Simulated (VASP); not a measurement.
# Ta (Pm-3m) in VASP: single point with r2SCAN

Aim: the single point of Ta with r2SCAN.

Everything below comes from runs of VASP 6.6.1. Logs are shortened: lines on timing, memory, paths and dates and some standing lists are left out, and cuts for length are marked.

### 1 The cell of the first run

The structure is cubic, space group Pm-3m (No. 221). The conventional cell has a = 2.621 Å, b = 2.621 Å, c = 2.621 Å, α = 90.00°, β = 90.00°, γ = 90.00°. Ta (site symmetry m-3m) has 6 Ta at 2.62 Å within 3.5 Å.

This isn't the form of Ta at room conditions, which is bcc.

### 2 Single point, r2SCAN

POSCAR reads:

```
Ta
1.0
   -0.8737478697      1.7474957394      1.7474957394
    1.7474957394     -0.8737478697      1.7474957394
    1.7474957394      1.7474957394     -0.8737478697
Ta
1
Direct
    0.0000000000      0.0000000000      0.0000000000
```

INCAR.step1 reads:

```
  PREC = Accurate
  ENCUT = 520
  ISMEAR = 0
  SIGMA = 0.15
  LREAL = False
  LASPH = True
  NELM = 100
  NBANDS = 12
  GGA = PE
  ALGO = Normal
  EDIFF = 1E-4
  LWAVE = True
  LCHARG = False
```

INCAR.step2 reads:

```
  PREC = Accurate
  ENCUT = 520
  EDIFF = 1E-7
  ISMEAR = 0
  SIGMA = 0.15
  LREAL = False
  LASPH = True
  NELM = 100
  ALGO = Normal
  ISIF = 2
  LWAVE = False
  LCHARG = False
  METAGGA = R2SCAN
  LMIXTAU = True
  NBANDS = 12
  ISTART = 1
```

KPOINTS reads:

```
Automatic mesh
0
Gamma
  22 22 22
```

Potentials or basis: VASP PAW PBE potentials, release 64 (Ta_pv).

Command:

```
cat potpaw_PBE.64/Ta_pv/POTCAR > POTCAR
cp INCAR.step1 INCAR
mpirun -np 1 vasp_std > vasp.out
cp INCAR.step2 INCAR
mpirun -np 1 vasp_std > vasp.out
```

OUTCAR:

```text
PREC = Accurate
   ENCUT = 520
   EDIFF = 1E-7
   ISMEAR = 0
   LREAL = False
   LASPH = True
   NELM = 100
   ISIF = 2
   METAGGA = R2SCAN
   ISTART = 1

 ion  position               nearest neighbor table
   1  0.000  0.000  0.000-

  LATTYP: Found a simple cubic cell.
 ALAT       =     2.6212436091

  Lattice vectors:

 A1 = (  -0.8737478697,   1.7474957394,   1.7474957394)
 A2 = (   1.7474957394,  -0.8737478697,   1.7474957394)
 A3 = (   1.7474957394,   1.7474957394,  -0.8737478697)

Analysis of symmetry for initial positions (statically):
=====================================================================
 Subroutine PRICEL returns:
 Original cell was already a primitive cell.

 Routine SETGRP: Setting up the symmetry group for a
 simple cubic supercell.

 Subroutine GETGRP returns: Found 48 space group operations
 (whereof 48 operations were pure point group operations)
 out of a pool of 48 trial point group operations.

The static configuration has the point symmetry O_h .

Analysis of symmetry for dynamics (positions and initial velocities):
=====================================================================
 Subroutine PRICEL returns:
 Original cell was already a primitive cell.

 Routine SETGRP: Setting up the symmetry group for a
 simple cubic supercell.

 Subroutine GETGRP returns: Found 48 space group operations
 (whereof 48 operations were pure point group operations)
 out of a pool of 48 trial point group operations.

The dynamic configuration has the point symmetry O_h .

 Subroutine INISYM returns: Found 48 space group operations
 (whereof 48 operations are pure point group operations),
 and found     1 'primitive' translations

----------------------------------------------------------------------------------------

                                     Primitive cell

  volume of cell :      18.0104

  direct lattice vectors                    reciprocal lattice vectors
    -0.873747870  1.747495739  1.747495739    -0.127166102  0.254332205  0.254332205
     1.747495739 -0.873747870  1.747495739     0.254332205 -0.127166102  0.254332205
     1.747495739  1.747495739 -0.873747870     0.254332205  0.254332205 -0.127166102

  length of vectors
     2.621243609  2.621243609  2.621243609     0.381498307  0.381498307  0.381498307

  position of ions in fractional coordinates (direct lattice)
     0.000000000  0.000000000  0.000000000

  ion indices of the primitive-cell ions
   primitive index   ion index
                 1           1

----------------------------------------------------------------------------------------

 KPOINTS: Automatic mesh

Automatic generation of k-mesh.
 Grid dimensions read from file:
 generate k-points for:   22   22   22

 Generating k-lattice:

  Cartesian coordinates                     Fractional coordinates (reciprocal lattice)
    -0.005780277  0.011560555  0.011560555     0.045454545  0.000000000  0.000000000
     0.011560555 -0.005780277  0.011560555     0.000000000  0.045454545  0.000000000
     0.011560555  0.011560555 -0.005780277     0.000000000  0.000000000  0.045454545

  Length of vectors
     0.017340832  0.017340832  0.017340832

  Shift w.r.t. Gamma in fractional coordinates (k-lattice)
     0.000000000  0.000000000  0.000000000

 Subroutine IBZKPT returns following result:
 ===========================================

 Found    364 irreducible k-points:

 Following reciprocal coordinates:
            Coordinates               Weight
  0.000000  0.000000  0.000000      1.000000
  0.045455  0.000000  0.000000      6.000000
  0.090909  0.000000  0.000000      6.000000
  0.136364  0.000000  0.000000      6.000000
  0.181818  0.000000  0.000000      6.000000
  0.227273  0.000000  0.000000      6.000000
[... 16 lines left out ...]
  0.500000  0.045455 -0.000000     12.000000
  0.090909  0.090909  0.000000     12.000000
 [... further k-points ...]
   k-points           NKPTS =    364   k-points in BZ     NKDIM =    364   number of bands    NBANDS=     12
   number of dos      NEDOS =    301   number of ions     NIONS =      1
   total plane-waves  NPLWV =   8000
   dimension x,y,z NGX =    20 NGY =   20 NGZ =   20
   dimension x,y,z NGXF=    40 NGYF=   40 NGZF=   40
   ions per type =               1
   NGX,Y,Z   is equivalent  to a cutoff of  12.68, 12.68, 12.68 a.u.
   NGXF,Y,Z  is equivalent  to a cutoff of  25.37, 25.37, 25.37 a.u.
 SYSTEM =  unknown system
   PREC   = accura    normal or accurate (medium, high low for compatibility)
   ISTART =      1    job   : 0-new  1-cont  2-samecut
   ICHARG =      0    charge: 1-file 2-atom 10-const
   ISPIN  =      1    spin polarized calculation?
   LNONCOLLINEAR =      F non collinear calculations
   LSORBIT =      F    spin-orbit coupling
   LASPH  =      T    aspherical Exc in radial PAW
   ENCUT  =  520.0 eV  38.22 Ry    6.18 a.u.   4.87  4.87  4.87*2*pi/ulx,y,z
   NELM   =    100;   NELMIN=  2; NELMDL=  0     # of ELM steps
   EDIFF  = 0.1E-06   stopping-criterion for ELM
   LREAL  =      F    real-space projection
   EDIFFG = 0.1E-05   stopping-criterion for IOM
   NSW    =      0    number of steps for IOM
   IBRION =     -1    ionic relax: 0-MD 1-quasi-New 2-CG
   NFREE  =      0    steps in history (QN), initial steepest desc. (CG)
   ISIF   =      2    stress and relaxation
   ISYM   =      2    0-nonsym 1-usesym 2-fastsym
   POTIM  = 0.5000    time-step for ionic-motion
   TEBEG  =    0.0;   TEEND  =   0.0 temperature during run
   PSTRESS=    0.0 pullay stress
   NELECT =      11.0000    total number of electrons
   NUPDOWN=      -1.0000    fix difference up-down
   EMIN   =  10.00;   EMAX   =-10.00  energy-range for DOS
   EFERMI =   0.00;   METHOD = LEGACY
   ISMEAR =     0;   SIGMA  =   0.15  broadening in eV -4-tet -1-fermi 0-gaus
   EFERMI_NEDOS =   21; number of points for ismear=-14 and -15
   IALGO  =     38    algorithm
   IMIX   =      4    mixing-type and parameters
     AMIX     =   0.40;   BMIX     =  1.00
     AMIX_MAG =   1.60;   BMIX_MAG =  1.00
  volume/ion in A,a.u.               =      18.01       121.54
  Fermi-wavevector in a.u.,A,eV,Ry     =   1.388988  2.624806 26.249534  1.929286
  Thomas-Fermi vector in A             =   2.513061
   LORBIT       =      0    0 simple, 1 ext, 2 COOP (PROOUT), +10 PAW based schemes
   METAGGA = R2SCAN    functional components
   LHFCALC =     F    Hartree Fock is set to
   AEXX    =    0.0000 exact exchange contribution
   IVDW    =     0    specifies the selected vdW correction
   LEPSILON=     F    determine dielectric tensor
   LRPA    =     F    only Hartree local field effects (RPA)
 non-spin polarized calculation
 Gauss-broadening in eV      SIGMA  =   0.15
  energy-cutoff  :      520.00
  volume of cell :       18.01
 maximum number of plane-waves:       500
 NGX is ok and might be reduce to    20

 number of electron      11.0000000 magnetization

 Free energy of the ion-electron system (eV)
  ---------------------------------------------------
  ext. energy  EPLUGINS =         0.00000000
  ---------------------------------------------------
  free energy    TOTEN  =       -47.24884022 eV

  energy without entropy =      -47.24058310  energy(sigma->0) =      -47.24471166

 E-fermi :   5.3772     XC(G=0): -13.6278

 val. band max:        5.3605901681   @ k =   0.3636   0.2273   0.2273
 cond. band min:       5.3785327627   @ k =   0.4545   0.3182   0.2273
 fundamental gap:      0.0179425947
 Fermi energy:         5.3772498496

 k-point     1 :       0.0000    0.0000    0.0000
  band No.  band energies     occupation
      1     -28.7216      2.00000
      2     -28.7216      2.00000
      3     -28.7216      2.00000
      4      -2.7431      2.00000
      5       2.0365      2.00000
      6       2.0365      2.00000
      7      12.9784      0.00000
      8      12.9784      0.00000
      9      12.9784      0.00000
     10      17.9549      0.00000
     11      22.2905      0.00000
     12      22.2905      0.00000

 k-point     2 :       0.0455    0.0000    0.0000
  band No.  band energies     occupation
      1     -28.7638      2.00000
      2     -28.7182      2.00000
      3     -28.7182      2.00000
      4      -2.6656      2.00000
      5       2.0576      2.00000
      6       2.1211      2.00000
      7      12.8253      0.00000
      8      12.8253      0.00000
      9      12.9880      0.00000
     10      17.9547      0.00000
     11      21.8387      0.00000
     12      22.4752      0.00000

 k-point     3 :       0.0909    0.0000    0.0000
  band No.  band energies     occupation
      1     -28.8858      2.00000
      2     -28.7082      2.00000
      3     -28.7082      2.00000
      4      -2.4418      2.00000
      5       2.1199      2.00000
      6       2.3728      2.00000
      7      12.4092      0.00000
      8      12.4092      0.00000
      9      13.0163      0.00000
     10      17.9548      0.00000
     11      20.8026      0.00000
     12      22.9838      0.00000
[... 286 lines left out ...]
 k-point    23 :       0.5000    0.0455   -0.0000
  band No.  band energies     occupation
      1     -30.5732      2.00000
      2     -28.5894      2.00000
      3     -28.5467      2.00000
      4       1.4037      2.00000
      5       3.3087      2.00000
      6       5.2247      1.84967
      7       8.3476      0.00000
      8       8.4768      0.00000
      9      13.3565      0.00000
     10      17.7362      0.00000
     11      17.9549      0.00000
     12      20.9446      0.00000

 k-point    24 :       0.0909    0.0909    0.0000
  band No.  band energies     occupation
      1     -28.8823      2.00000
      2     -28.8607      2.00000
      3     -28.6948      2.00000
      4      -2.1396      2.00000
      5       2.3302      2.00000
      6       2.5799      2.00000
      7      11.7908      0.00000
      8      12.3137      0.00000
      9      12.6043      0.00000
     10      17.9548      0.00000
     11      21.2419      0.00000
     12      21.7168      0.00000

 [... further k-points ...]

------------------------ aborting loop because EDIFF is reached ----------------------------------------

  FORCE on cell =-STRESS in cart. coord.  units (eV):
  Direction    XX          YY          ZZ          XY          YZ          ZX
  --------------------------------------------------------------------------------------
  -------------------------------------------------------------------------------------
  Total        2.6103615      2.6103615      2.6103615      0.0000000     -0.0000000      0.0000000
  in kB      232.2143623    232.2143623    232.2143623      0.0000000     -0.0000000      0.0000000
  external PRESSURE =     232.2143623 kB  Pullay stress =       0.0000000 kB

 VOLUME and BASIS-vectors are now :
 -----------------------------------------------------------------------------
  energy-cutoff  :      520.00
  volume of cell :       18.01
      direct lattice vectors                 reciprocal lattice vectors
    -0.873747870  1.747495739  1.747495739    -0.127166102  0.254332205  0.254332205
     1.747495739 -0.873747870  1.747495739     0.254332205 -0.127166102  0.254332205
     1.747495739  1.747495739 -0.873747870     0.254332205  0.254332205 -0.127166102

 POSITION                                       TOTAL-FORCE (eV/Angst)
 -----------------------------------------------------------------------------------
      0.00000      0.00000      0.00000         0.000000     -0.000000      0.000000
 -----------------------------------------------------------------------------------
    total drift:                                0.000000      0.000000      0.000000

  FREE ENERGIE OF THE ION-ELECTRON SYSTEM (eV)
  ---------------------------------------------------
  free  energy   TOTEN  =       -47.2488402176 eV

  energy  without entropy=      -47.2405830962  energy(sigma->0) =      -47.24471166
```

Wall time 2.9 min (1 thread of Intel Xeon Platinum 8259CL at 2.50GHz (Skylake/Cascade Lake), shared host); peak memory 0.19 GiB.

What came out:

```yaml
Free_energy: -47.2488 eV
Pressure: 23.2 GPa
Band_gap_on_the_k_mesh: zero (an odd number of electrons rules out a gap without spin polarisation)
```

Levels at points of the mesh, in eV from the Fermi level:
| k point | band 2 | band 3 | band 4 | band 5 | band 6 | band 7 | band 8 | band 9 | band 10 | band 11 |
| --- | --- | --- | --- | --- | --- | --- | --- | --- | --- | --- |
| (0.00, 0.00, 0.00) | -34.10 | -34.10 | -8.12 | -3.34 | -3.34 | 7.60 | 7.60 | 7.60 | 12.58 | 16.91 |
| (0.50, 0.00, 0.00) | -33.93 | -33.93 | -4.07 | -2.14 | 0.06 | 2.95 | 2.95 | 8.10 | 12.36 | 12.58 |
| (0.50, 0.50, 0.00) | -35.68 | -33.77 | -4.98 | -1.52 | 3.93 | 3.93 | 6.27 | 6.27 | 10.50 | 12.58 |
| (0.50, 0.50, 0.50) | -35.44 | -35.44 | -2.90 | -2.90 | -2.90 | 7.86 | 10.85 | 10.85 | 14.21 | 14.21 |

Caveat: the cell stands under pressure; the PAW data sets were made with another functional, which shifts forces and pressure a little; spin-orbit coupling is left out, which moves the levels of the heavy elements.
